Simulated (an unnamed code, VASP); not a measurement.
**ZnAu in VASP and in the unnamed code**

Contents of INCAR:

```
SYSTEM = ZnAu
  PREC = Accurate
  ENCUT = 520
  EDIFF = 1E-6
  ISMEAR = 0
  SIGMA = 0.15
  LREAL = .FALSE.
  LASPH = .TRUE.
  NELM = 80
  ALGO = Fast
  ISIF = 2
  LWAVE = .FALSE.
  LCHARG = .FALSE.
  GGA = PE
  NBANDS = 18
```

KPOINTS

```
regular mesh
0
G
  16 16 16
  0 0 0
```

The input POSCAR:

```
ZnAu
1.0
    3.1470000000      0.0000000000      0.0000000000
    0.0000000000      3.1470000000      0.0000000000
    0.0000000000      0.0000000000      3.1470000000
Zn Au
1 1
Direct
    0.5000000000      0.5000000000      0.5000000000
   -0.0137595393     -0.0137595393     -0.0137595393
```

Input for the unnamed code:

```yaml
crystal:
  lattice:
    - [3.147, 0.0, 0.0]
    - [0.0, 3.147, 0.0]
    - [0.0, 0.0, 3.147]
  atoms:
    - { symbol: Zn, position: [0.5, 0.5, 0.5] }
    - { symbol: Au, position: [-0.0137595393, -0.0137595393, -0.0137595393] }
basis:
  ecutwfc: 420
kpoints:
  mp_grid: { grid: [16, 16, 16] }
hamiltonian:
  xc: pbe
scf:
  occupations: { method: gaussian, width: 0.15 }
output:
  forces: true
  stress: true
  eigenvalues: true
```

Change from the starting cell: all Au atoms moved +0.075 Å, as atom 2 towards its neighbour atom 1 (Zn) at 2.725 Å.

Alike in both runs: task single point; functional PBE; k mesh 16 × 16 × 16; occupations gaussian, width 0.15 eV; no spin polarisation.

|  | VASP | unnamed code |
| --- | --- | --- |
| version | VASP 6.6.1 | unnamed code |
| potentials or method | VASP PAW PBE potentials, release 64 (Zn, Au) | scalar-relativistic, plane waves, PAW |
| plane-wave cutoff (eV) | 520 | 420 |
| valence electrons in the cell | 23 | 31 |

|  | VASP | unnamed code | unnamed code less VASP |
| --- | --- | --- | --- |
| gap on the k mesh at the Fermi level (eV) | none | none | - |
| pressure (GPa) | 5.1 | 5.1 | -0.02 |
| traceless stress, the component that is largest in VASP (GPa) | 0.19 | 0.19 | -0.002 |
| rms of the force components (eV/Å) | 0.169 | 0.166 | -0.0027 |

Atom by atom the forces differ by 0.003 eV/Å (rms over components). A gap of «none» marks a metal or a gap that the smearing closes. With one functional, cell and mesh, what is left measures potentials, basis and numerics. VASP's potentials hold 23 valence electrons a cell and the unnamed code's 31, so a difference there can come from the potentials and not from the codes.

Neither program's run includes spin-orbit coupling.
